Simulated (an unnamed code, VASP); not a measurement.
# RbCl: VASP beside the unnamed code

```
Rb Cl
1.0
     0.00000    3.30106    3.30106
     3.30106    0.00000    3.30106
     3.30106    3.30106    0.00000
Rb Cl
1 1
Direct
  0.00000 0.00000 0.00000
  0.50000 0.50000 0.50000
```

Change from the starting cell: volume scaled by 1.025, PAW files.

Alike in both runs: task electric field gradients; functional PBE; k mesh 7 × 7 × 7; occupations fermi-dirac, width 0.02 eV; no spin polarisation.

```csv
,VASP,unnamed code
version,VASP 6.6.1,unnamed code
potentials or method,"VASP PAW PBE potentials, release 64 (Rb_sv, Cl)","PAW with the unnamed code's default frozen-core files, scalar-relativistic"
plane-wave cutoff (eV),400,420
valence electrons in the cell,16,16
```

```csv
,VASP,unnamed code,unnamed code less VASP
gap on the k mesh at the Fermi level (eV),4.97,4.97,+0.004
pressure (GPa),0.7,0.7,0.00
```

How long it took:

- unnamed code: 2.9 s of wall time on 1 thread of an Intel Xeon Platinum 8259CL (Skylake/Cascade Lake), started by `dft run input.yaml --threads 1 --pin off --max-ram 2048MiB --backend cpu --events-out ev --progress --plain --runs-dir out`.

Each run was timed once on a host shared with other jobs, which can slow it. A run may also have computed things that aren't shown. The unnamed code was a development build.
